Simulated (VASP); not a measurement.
A run of VASP 6.6.1:

File POSCAR:

```
Si
1.0
    0.0000000000      2.7221197381      2.7022482640
    2.7221197381      0.0000000000      2.7022482640
    2.7221197381      2.7221197381      0.0000000000
Si
2
Direct
    0.2500000000      0.2500000000      0.2500000000
    0.0000000000      0.0000000000      0.0000000000
```

File INCAR.step1:

```
ALGO = Normal
EDIFF = 1E-5
ENCUT = 520
GGA = PE
ISIF = 2
ISMEAR = 0
LASPH = True
LCHARG = False
LREAL = False
LWAVE = True
NBANDS = 11
NELM = 60
PREC = Accurate
SIGMA = 0.01
```

The input INCAR.step2:

```
ALGO = Normal
EDIFF = 1E-7
ENCUT = 520
GGA = PE
HFSCREEN = 0.2079
ISIF = 2
ISMEAR = 0
ISTART = 1
LASPH = True
LCHARG = False
LHFCALC = True
LREAL = False
LWAVE = False
NBANDS = 11
NELM = 60
PREC = Accurate
PRECFOCK = Normal
SIGMA = 0.01
```

KPOINTS

```
k-points
0
Gamma
  6 6 6
```

Potentials or basis: VASP PAW PBE potentials, release 64 (Si).

Command:

```console
$ cat potpaw_PBE.64/Si/POTCAR > POTCAR
$ cp INCAR.step1 INCAR
$ mpirun -np 1 vasp_std > vasp.out
$ cp INCAR.step2 INCAR
$ mpirun -np 1 vasp_std > vasp.out
```

Hardware: 1 thread of Intel(R) Xeon(R) Platinum 8259CL CPU @ 2.50GHz (Skylake/Cascade Lake) (shared host).

**Question.** How long does it take, and how much memory?

**Answer.** It took 28 min on 1 thread of Intel(R) Xeon(R) Platinum 8259CL CPU @ 2.50GHz (Skylake/Cascade Lake) (shared host), peak memory 0.28 GiB. Counts: k points 30.
